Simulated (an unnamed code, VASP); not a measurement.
## TePb in VASP and in the unnamed code

```
Te Pb
1.0
     0.00000    3.22133    3.22133
     3.22133    0.00000    3.22133
     3.22133    3.22133    0.00000
Te Pb
1 1
Cartesian
  3.2213 3.2213 3.2213
  0.0000 0.0000 0.0000
```

Alike in both runs: functional PBEsol; k mesh 14 × 14 × 14; occupations fermi-dirac, width 0.1 eV; no spin polarisation.

The unnamed code relaxed the structure, and its values are those at the end. VASP's run is a single point on that final structure, the one shown.

|  | VASP | unnamed code |
| --- | --- | --- |
| version | VASP 6.6.1 | unnamed code |
| potentials or method | VASP PAW PBE potentials, release 64 (Te, Pb_d) | PAW with the unnamed code's default frozen-core files, scalar-relativistic |
| plane-wave cutoff (eV) | 520 | 420 |
| valence electrons in the cell | 20 | 30 |

```csv
,VASP,unnamed code,unnamed code less VASP
pressure (GPa),0.0,0.0,+0.03
```

VASP's potentials were made for PBE, not for PBEsol. VASP's potentials hold 20 valence electrons a cell and the unnamed code's 30, so a difference there can come from the potentials and not from the codes.

Spin-orbit coupling is off throughout.

Run times:

|  | VASP | unnamed code |
| --- | --- | --- |
| wall time | not given | 18 s |
| run on | 1 core | 1 thread |
| processor | Intel Xeon 6975P-C (Granite Rapids) | Intel Xeon Platinum 8488C (Sapphire Rapids) |
| launch command | `mpirun -np 1 vasp_std > vasp.out` | `dft run input.yaml --threads 1 --pin off --max-ram 3072MiB --backend cpu --events-out ev --progress --plain --runs-dir out` |

Each time is that of a single run on a shared host, so it is rough. The unnamed code's time covers its whole relaxation, of 4 steps. The unnamed code was a development build.
